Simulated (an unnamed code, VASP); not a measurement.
**Ca8CO: VASP beside the unnamed code**

Contents of INCAR:

```
SYSTEM = Ca8CO
  PREC = Accurate
  ENCUT = 520
  EDIFF = 1E-6
  ISMEAR = 0
  SIGMA = 0.1
  LREAL = .FALSE.
  LASPH = .TRUE.
  NELM = 100
  ALGO = Normal
  ISIF = 2
  LWAVE = .FALSE.
  LCHARG = .FALSE.
  LDIPOL = .TRUE.
  IDIPOL = 3
  DIPOL = 0.5 0.5 0.287
  GGA = PE
  NBANDS = 56
```

Contents of KPOINTS:

```
regular mesh
0
G
  4 4 1
  0 0 0
```

File POSCAR:

```
Ca8CO
1.0
    7.8132359319      0.0000000000      0.0000000000
    0.0000000000      7.8132359319      0.0000000000
    0.0000000000      0.0000000000     20.6093934330
Ca C O
8 1 1
Direct
    0.2500000000      0.2500000000      0.1940862555
    0.2500000000      0.7500000000      0.1940862555
    0.7500000000      0.2500000000      0.1940862555
    0.7500000000      0.7500000000      0.1940862555
    0.0000000000      0.0000000000      0.3206981057
    0.0000000000      0.5000000000      0.3206981057
    0.5000000000      0.0000000000      0.3206981057
    0.5000000000      0.5000000000      0.3206981057
    0.1293713631      0.7500000000      0.4060960581
    0.3706286369      0.7500000000      0.4060960581
```

Input for the unnamed code:

```yaml
crystal:
  lattice:
    - [7.8132359319, 0.0, 0.0]
    - [0.0, 7.8132359319, 0.0]
    - [0.0, 0.0, 20.609393433]
  atoms:
    - { symbol: Ca, position: [0.25, 0.25, 0.1940862555] }
    - { symbol: Ca, position: [0.25, 0.75, 0.1940862555] }
    - { symbol: Ca, position: [0.75, 0.25, 0.1940862555] }
    - { symbol: Ca, position: [0.75, 0.75, 0.1940862555] }
    - { symbol: Ca, position: [0.0, 0.0, 0.3206981057] }
    - { symbol: Ca, position: [0.0, 0.5, 0.3206981057] }
    - { symbol: Ca, position: [0.5, 0.0, 0.3206981057] }
    - { symbol: Ca, position: [0.5, 0.5, 0.3206981057] }
    - { symbol: C, position: [0.1293713631, 0.75, 0.4060960581] }
    - { symbol: O, position: [0.3706286369, 0.75, 0.4060960581] }
basis:
  ecutwfc: 420
kpoints:
  mp_grid: { grid: [4, 4, 1] }
hamiltonian:
  xc: pbe
scf:
  occupations: { method: gaussian, width: 0.1 }
output:
  forces: true
  eigenvalues: true
efield:
  axis: 3
  dipole_correction: true
  ramp_width: 0.04
```

Alike in both runs: task single point; functional PBE; k mesh 4 × 4 × 1; occupations gaussian, width 0.1 eV; no spin polarisation.

```csv
,VASP,unnamed code
version,VASP 6.6.1,unnamed code
potentials or method,"VASP PAW PBE potentials, release 64 (Ca_sv, C, O)","scalar-relativistic, plane waves, PAW"
plane-wave cutoff (eV),520,420
valence electrons in the cell,90,90
```

```tsv
	VASP	unnamed code	unnamed code less VASP
gap on the k mesh at the Fermi level (eV)	none	none	-
rms of the force components (eV/Å)	1.125	1.128	+0.0036
```

Atom by atom the forces differ by 0.005 eV/Å (rms over components). A gap of «none» marks a metal or a gap that the smearing closes.

Cost of the runs:

|  | VASP | unnamed code |
| --- | --- | --- |
| wall time | not given | 24 s |
| run on | 1 core | 4 threads |
| processor | AMD EPYC 9R45 (Zen 5) | Intel Xeon Platinum 8375C (Ice Lake) |
| launch command | `mpirun -np 1 vasp_std > vasp.out` | `dft run input.yaml --threads 4 --pin off --max-ram 12288MiB --backend cpu --events-out ev --progress --plain --runs-dir out` |

Each run was timed once on a shared host, so it is rough. A run may also have computed things that aren't shown. The unnamed code was a development build.
